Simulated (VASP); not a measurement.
# Au in VASP: notebook

Au is run at these levels: PBE; tasks: single point.

Program: VASP 6.6.1. These are calculated values, not measurements. Logs are shortened: lines on timing, memory, paths and dates and some standing lists are left out, and cuts for length are marked.

## Step 1: The cell of the first run

The cell holds a slab with vacuum, 3 atoms: a = 2.940 Å, b = 2.940 Å, c = 20.801 Å, α = 90.00°, β = 90.00°, γ = 120.00°.

## Step 2: Single point, PBE, non-collinear spin, zero start, spin-orbit coupling

INCAR

```
SYSTEM = Au
PREC     = Accurate       ! precision mode
ENCUT    = 520            ! plane-wave cutoff, eV
EDIFF    = 1E-6           ! SCF threshold, eV
ISMEAR   = -1             ! smearing method
SIGMA    = 0.05           ! smearing width, eV
LREAL    = .False.        ! projectors in reciprocal space
LASPH    = .True.         ! aspherical terms in the spheres
NELM     = 150            ! most SCF steps
ALGO     = Normal         ! electronic algorithm
ISIF     = 2              ! what is computed and relaxed
LWAVE    = .False.        ! write WAVECAR
LCHARG   = .True.         ! write CHGCAR
LNONCOLLINEAR= .True.         ! non-collinear magnetism
MAGMOM   = 0 0 0 0 0 0 0 0 0 ! initial moments
LORBIT   = 11             ! projections on sites
LSORBIT  = .True.         ! spin-orbit coupling
GGA_COMPAT= .False.      
LORBMOM  = .True.       
LMAXMIX  = 4              ! l up to which the mixer works
LDIPOL   = .True.       
IDIPOL   = 3            
DIPOL    = 0.5 0.5 0.500
GGA      = PE             ! functional
LVHAR    = .True.       
LVACPOTAV= .True.       
NBANDS   = 46             ! bands
```

KPOINTS

```
Automatic mesh
0
Gamma
  13 13 1
  0 0 0
```

POSCAR

```
Au
1.0
    2.9400990585      0.0000000000      0.0000000000
   -1.4700495293      2.5462004743      0.0000000000
    0.0000000000      0.0000000000     20.8012000000
Au
3
Direct
    0.1666666667      0.3333333333      0.3839520320
    0.5000000000      1.0000000000      0.4999999220
    0.8333333333      0.6666666667      0.6160480458
```

Potentials or basis: VASP PAW PBE potentials, release 64 (Au).

On the command line:

```
> cat potpaw_PBE.64/Au/POTCAR > POTCAR
> mpirun -np 1 vasp_ncl > vasp.out
```

OUTCAR:

```text
SYSTEM = Au
   PREC = Accurate
   ENCUT = 520
   EDIFF = 1E-6
   ISMEAR = -1
   LREAL = .False.
   LASPH = .True.
   NELM = 150
   ISIF = 2
   LNONCOLLINEAR = .True.
   LORBIT = 11
   LSORBIT = .True.
   GGA = PE

 ion  position               nearest neighbor table
   1  0.167  0.333  0.384-   2 2.95   2 2.95   2 2.95
   2  0.500  0.000  0.500-   1 2.95   1 2.95   1 2.95   3 2.95   3 2.95   3 2.95
   3  0.833  0.667  0.616-   2 2.95   2 2.95   2 2.95

  LATTYP: Found a hexagonal cell.
 ALAT       =     2.9400990585
 C/A-ratio  =     7.0749997147

  Lattice vectors:

 A1 = (   2.9400990585,   0.0000000000,   0.0000000000)
 A2 = (  -1.4700495293,   2.5462004743,   0.0000000000)
 A3 = (   0.0000000000,   0.0000000000,  20.8012000000)

Analysis of symmetry for initial positions (statically):
=====================================================================
 Subroutine PRICEL returns:
 Original cell was already a primitive cell.

 Routine SETGRP: Setting up the symmetry group for a
 hexagonal supercell.

 Subroutine GETGRP returns: Found 12 space group operations
 (whereof  4 operations were pure point group operations)
 out of a pool of 24 trial point group operations.

The static configuration has the point symmetry C_2h.
 The point group associated with its full space group is D_3d.

Analysis of symmetry for dynamics (positions and initial velocities):
=====================================================================
 Subroutine PRICEL returns:
 Original cell was already a primitive cell.

 Routine SETGRP: Setting up the symmetry group for a
 hexagonal supercell.

 Subroutine GETGRP returns: Found 12 space group operations
 (whereof  4 operations were pure point group operations)
 out of a pool of 24 trial point group operations.

The dynamic configuration has the point symmetry C_2h.
 The point group associated with its full space group is D_3d.

Analysis of structural, dynamic, and magnetic symmetry:
=====================================================================
 Subroutine PRICEL returns:
 Original cell was already a primitive cell.

 Routine SETGRP: Setting up the symmetry group for a
 hexagonal supercell.

 Subroutine GETGRP returns: Found 12 space group operations
 (whereof  4 operations were pure point group operations)
 out of a pool of 24 trial point group operations.

The overall configuration has the point symmetry C_2h.
 The point group associated with its full space group is D_3d.

 Subroutine INISYM returns: Found 12 space group operations
 (whereof  4 operations are pure point group operations),
 and found     1 'primitive' translations

----------------------------------------------------------------------------------------

                                     Primitive cell

  volume of cell :     155.7195

  direct lattice vectors                    reciprocal lattice vectors
     2.940099058  0.000000000  0.000000000     0.340124594  0.196371026  0.000000000
    -1.470049529  2.546200474  0.000000000     0.000000000  0.392742052  0.000000000
     0.000000000  0.000000000 20.801200000     0.000000000  0.000000000  0.048074150

  length of vectors
     2.940099058  2.940099059 20.801200000     0.392742052  0.392742052  0.048074150

  position of ions in fractional coordinates (direct lattice)
     0.166666667  0.333333333  0.383952032
     0.500000000  0.000000000  0.499999922
     0.833333333  0.666666667  0.616048046

  ion indices of the primitive-cell ions
   primitive index   ion index
                 1           1
                 2           2
                 3           3

----------------------------------------------------------------------------------------

 KPOINTS: Automatic mesh

Automatic generation of k-mesh.
 Grid dimensions read from file:
 generate k-points for:   13   13    1

 Generating k-lattice:

  Cartesian coordinates                     Fractional coordinates (reciprocal lattice)
[... 102 lines left out ...]

 Free energy of the ion-electron system (eV)
  ---------------------------------------------------
  ext. energy  EPLUGINS =         0.00000000
  ---------------------------------------------------
  free energy    TOTEN  =        -9.83487047 eV

  energy without entropy =       -9.83154565  energy(sigma->0) =       -9.83320806

 E-fermi :  -0.4337     XC(G=0):  -5.0627

 val. band max:       -0.4880282808   @ k =   0.2308   0.0000   0.0000
 cond. band min:      -0.1854739314   @ k =   0.3846   0.0769   0.0000
 fundamental gap:      0.3025543493
 Fermi energy:        -0.4337261118

 k-point     1 :       0.0000    0.0000    0.0000
  band No.  band energies     occupation
      1      -8.9580      1.00000
      2      -8.9580      1.00000
      3      -7.5186      1.00000
      4      -7.5186      1.00000
      5      -7.1433      1.00000
      6      -7.1433      1.00000
[... 997 lines left out ...]
     44       5.9543      0.00000
     45       7.3644      0.00000
 [bands above 45 left out]

------------------------ aborting loop because EDIFF is reached ----------------------------------------

  FORCE on cell =-STRESS in cart. coord.  units (eV):
  Direction    XX          YY          ZZ          XY          YZ          ZX
  --------------------------------------------------------------------------------------
  -------------------------------------------------------------------------------------
  Total       -3.1399044     -3.1399044     -0.3402206      0.0000000      0.0000000     -0.0000000
  in kB      -32.3060652    -32.3060652     -3.5004853      0.0000000      0.0000000     -0.0000000
  external PRESSURE =     -22.7042052 kB  Pullay stress =       0.0000000 kB

 VOLUME and BASIS-vectors are now :
 -----------------------------------------------------------------------------
  energy-cutoff  :      520.00
  volume of cell :      155.72
      direct lattice vectors                 reciprocal lattice vectors
     2.940099058  0.000000000  0.000000000     0.340124594  0.196371026  0.000000000
    -1.470049529  2.546200474  0.000000000     0.000000000  0.392742052  0.000000000
     0.000000000  0.000000000 20.801200000     0.000000000  0.000000000  0.048074150

 POSITION                                       TOTAL-FORCE (eV/Angst)
 -----------------------------------------------------------------------------------
      0.00000      0.84873      7.98666        -0.000000      0.000000      0.062585
      1.47005      0.00000     10.40060         0.000000      0.000000      0.000000
      1.47005      1.69747     12.81454         0.000000      0.000000     -0.062585
 -----------------------------------------------------------------------------------
    total drift:                               -0.000000      0.000017      0.001690

  FREE ENERGIE OF THE ION-ELECTRON SYSTEM (eV)
  ---------------------------------------------------
  free  energy   TOTEN  =        -9.8348704708 eV

  energy  without entropy=       -9.8315456502  energy(sigma->0) =       -9.83320806

 vacuum level on the upper side and lower side of the slab         4.756         4.756

 orbital moment (x)

 # of ion     p       d       tot
 ----------------------------------------
  1        -0.000  -0.000  -0.000
  2         0.000   0.000   0.000
  3         0.000  -0.000  -0.000
 ----------------------------------------
            0.000  -0.000  -0.000

 orbital moment (y)

 # of ion     p       d       tot
 ----------------------------------------
  1         0.000   0.000   0.000
  2         0.000   0.000   0.000
  3         0.000   0.000   0.000
 ----------------------------------------
            0.000   0.000   0.000

 orbital moment (z)

 # of ion     p       d       tot
 ----------------------------------------
  1         0.000   0.000   0.000
  2         0.000   0.000   0.000
  3        -0.000   0.000  -0.000
 ----------------------------------------
            0.000   0.000   0.000

 Spin-Orbit-Coupling matrix elements

 Ion:    1  E_soc:     -0.5389153
 l=   1
     0.0000000    -0.0188664    -0.0226939
    -0.0188664     0.0000000    -0.0188664
    -0.0226939    -0.0188664     0.0000000
 l=   2
     0.0000000    -0.0138914     0.0000000    -0.0138914    -0.0610621
    -0.0138914     0.0000000    -0.0397078    -0.0129874    -0.0138914
     0.0000000    -0.0397078     0.0000000    -0.0397078     0.0000000
    -0.0138914    -0.0129874    -0.0397078     0.0000000    -0.0138914
    -0.0610621    -0.0138914     0.0000000    -0.0138914     0.0000000
 l=   3
     0.0000000     0.0000000     0.0000000     0.0000000     0.0000000     0.0000000     0.0000000
     0.0000000     0.0000000     0.0000000     0.0000000     0.0000000     0.0000000     0.0000000
     0.0000000     0.0000000     0.0000000     0.0000000     0.0000000     0.0000000     0.0000000
     0.0000000     0.0000000     0.0000000     0.0000000     0.0000000     0.0000000     0.0000000
[... 29 lines left out ...]
 l=   2
     0.0000000    -0.0138914     0.0000000    -0.0138914    -0.0610621
    -0.0138914     0.0000000    -0.0397078    -0.0129874    -0.0138914
     0.0000000    -0.0397078     0.0000000    -0.0397078     0.0000000
    -0.0138914    -0.0129874    -0.0397078     0.0000000    -0.0138914
    -0.0610621    -0.0138914     0.0000000    -0.0138914     0.0000000
 l=   3
     0.0000000     0.0000000     0.0000000     0.0000000     0.0000000     0.0000000     0.0000000
     0.0000000     0.0000000     0.0000000     0.0000000     0.0000000     0.0000000     0.0000000
     0.0000000     0.0000000     0.0000000     0.0000000     0.0000000     0.0000000     0.0000000
     0.0000000     0.0000000     0.0000000     0.0000000     0.0000000     0.0000000     0.0000000
     0.0000000     0.0000000     0.0000000     0.0000000     0.0000000     0.0000000     0.0000000
     0.0000000     0.0000000     0.0000000     0.0000000     0.0000000     0.0000000     0.0000000
     0.0000000     0.0000000     0.0000000     0.0000000     0.0000000     0.0000000     0.0000000

 total charge

# of ion       s       p       d       tot
------------------------------------------
    1        0.539   0.249   8.745   9.533
    2        0.520   0.307   8.754   9.582
    3        0.539   0.249   8.745   9.533
--------------------------------------------------
tot          1.598   0.806  26.244  28.648

 magnetization (x)

# of ion       s       p       d       tot
------------------------------------------
    1        0.000   0.000   0.000   0.000
    2       -0.000   0.000  -0.000  -0.000
    3        0.000   0.000   0.000   0.000
--------------------------------------------------
tot          0.000   0.000  -0.000   0.000

 magnetization (y)

# of ion       s       p       d       tot
------------------------------------------
    1        0.000   0.000   0.000   0.000
    2        0.000  -0.000   0.000   0.000
    3        0.000   0.000   0.000   0.000
--------------------------------------------------
tot          0.000  -0.000   0.000   0.000

 magnetization (z)

# of ion       s       p       d       tot
------------------------------------------
    1        0.000   0.000   0.000   0.000
    2        0.000  -0.000   0.000  -0.000
    3        0.000   0.000   0.000   0.000
--------------------------------------------------
tot          0.000  -0.000   0.000  -0.000
```

Wall time 8.2 min (1 thread of Intel Xeon 8481C, shared host); peak memory 0.77 GiB.

Results:

```yaml
Free_energy: -9.8349 eV
Largest_force: 0.063 eV/Å
Net_moment: 0.00 μB per cell
Valence_electrons_inside_the_program's_atomic_spheres: Au 9.53, 9.58 (each value once)
```

Forces on the atoms (eV/Å):
```
Au   0.000  0.000  0.063
Au   0.000  0.000  0.000
Au   0.000  0.000 -0.063
```

Moments on the atoms (μB; x, y, z):
```
Au  0.00 0.00 0.00
Au  0.00 0.00 0.00
Au  0.00 0.00 0.00
```

## Step 3: Single point, PBE

INCAR

```
PREC = Accurate
ENCUT = 400
EDIFF = 1E-6
ISMEAR = -1
SIGMA = 0.05
LREAL = F
LASPH = T
NELM = 120
ALGO = Normal
ISIF = 2
LWAVE = F
LCHARG = F
GGA = PE
NBANDS = 24
GGA_COMPAT = F
NELMDL = -8
```

KPOINTS

```
regular mesh
0
Gamma
  13 13 1
```

POSCAR is that of step 2.

Potentials or basis: VASP PAW PBE potentials, release 64 (Au).

On the command line:

```
> cat potpaw_PBE.64/Au/POTCAR > POTCAR
> mpirun -np 1 vasp_std > vasp.out
```

It took 80 s on 1 thread of Intel Xeon 8481C, shared host; peak memory 0.23 GiB.

The run converged. Its results:

```
Free energy            : -9.0173 eV
Largest force          : 0.005 eV/Å
Band gap on the k mesh : zero (an odd number of electrons rules out a gap without spin polarisation)
```

Forces in eV/Å, atoms in the order of the input:
```
Au   0.000  0.000  0.005
Au   0.000  0.000  0.000
Au   0.000  0.000 -0.005
```

Levels at points of the mesh, in eV from the Fermi level:
```tsv
k point	band 13	band 14	band 15	band 16	band 17	band 18	band 19	band 20	band 21	band 22
(0.00, 0.00, 0.00)	-2.82	-2.40	-2.40	-1.93	-1.93	-1.49	0.52	4.63	5.25	5.72
```

Caveat: there is no dipole correction, which matters where the two faces differ; spin-orbit coupling is left out, which moves the levels of the heavy elements.

The gap in the log of VASP goes by the Fermi energy; the results here count the filled bands.